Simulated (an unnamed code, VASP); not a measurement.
## CoSn3 in VASP and in the unnamed code

```
CELL_PARAMETERS angstrom
4.49228 0.00000 0.00000
0.00000 4.49228 0.00000
0.00000 0.00000 4.49228
ATOMIC_POSITIONS crystal
Sn 0.00000 0.50000 0.50000
Sn 0.50000 0.00000 0.50000
Sn 0.50000 0.50000 0.00000
Co 0.00000 0.00000 0.00000
```

Alike in both runs: task single point; functional r2SCAN; k mesh 10 × 10 × 10; occupations gaussian, width 0.1 eV; no spin polarisation.

|  | VASP | unnamed code |
| --- | --- | --- |
| version | VASP 6.6.1 | unnamed code |
| potentials or method | VASP PAW PBE potentials, release 64 (Sn_d, Co), cutoff 520 eV | scalar-relativistic, plane waves, PAW |
| valence electrons in the cell | 51 | 59 |

```csv
,VASP,unnamed code,unnamed code less VASP
gap on the k mesh at the Fermi level (eV),none,none,-
pressure (GPa),-3.7,-3.7,-0.01
```

VASP's potentials were made for PBE, not for r2SCAN. A gap of «none» marks a metal or a gap that the smearing closes. VASP's potentials hold 51 valence electrons a cell and the unnamed code's 59, so a difference there can come from the potentials and not from the codes.

Time and hardware:

- unnamed code: 24 s of wall time on 1 thread of an Intel Xeon Platinum 8375C (Ice Lake), started by `dft run input.yaml --threads 1 --pin off --max-ram 2560MiB --backend cpu --events-out ev --progress --plain --runs-dir out`.

Each run was timed once on a host shared with other jobs, which can slow it. A run may also have computed things that aren't shown. The unnamed code was a development build.
